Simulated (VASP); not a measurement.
Input of a VASP 6.6.1 run:

The input INCAR:

```
  PREC = Accurate
  ENCUT = 700
  EDIFF = 1E-6
  ISMEAR = -1
  SIGMA = 0.15
  LREAL = F
  LASPH = T
  NELM = 120
  ALGO = Normal
  ISIF = 2
  LWAVE = F
  LCHARG = F
  NBANDS = 22
  GGA_COMPAT = F
```

KPOINTS

```
regular mesh
0
Gamma
  18 18 10
```

POSCAR

```
Ta2C
1.0
    3.0561970855      0.0000000000      0.0000000000
   -1.5280985427      2.6467443150      0.0000000000
    0.0000000000      0.0000000000      4.8562305405
Ta C
2 1
Direct
    0.3333333333      0.6666666667      0.2542160715
    0.6666666667      0.3333333333      0.7457839285
    0.0000000000      0.0000000000      0.0000000000
```

Potentials or basis: VASP PAW LDA potentials, release 64 (Ta_sv_GW, C).

Run with:

```console
$ cat potpaw_LDA.64/Ta_sv_GW/POTCAR potpaw_LDA.64/C/POTCAR > POTCAR
$ mpirun -np 1 vasp_std > vasp.out
```

(1) Estimate the largest force.

(2) Predict the band gap on the k mesh.

(3) Predict the pressure.

Results:

(1) 0.055 eV/Å.

(2) zero (bands 15 and 16 overlap by 0.85 eV).

(3) 6.8 GPa.

Caveat: the cell stands under pressure; spin-orbit coupling is left out, which moves the levels of the heavy elements.

Cost: the LDA single point behind this (3 atoms in its input) took 7.4 min (wall time) on one MPI rank of AMD EPYC 7R43 (Zen 3). The host was shared with other jobs, which can slow a run.
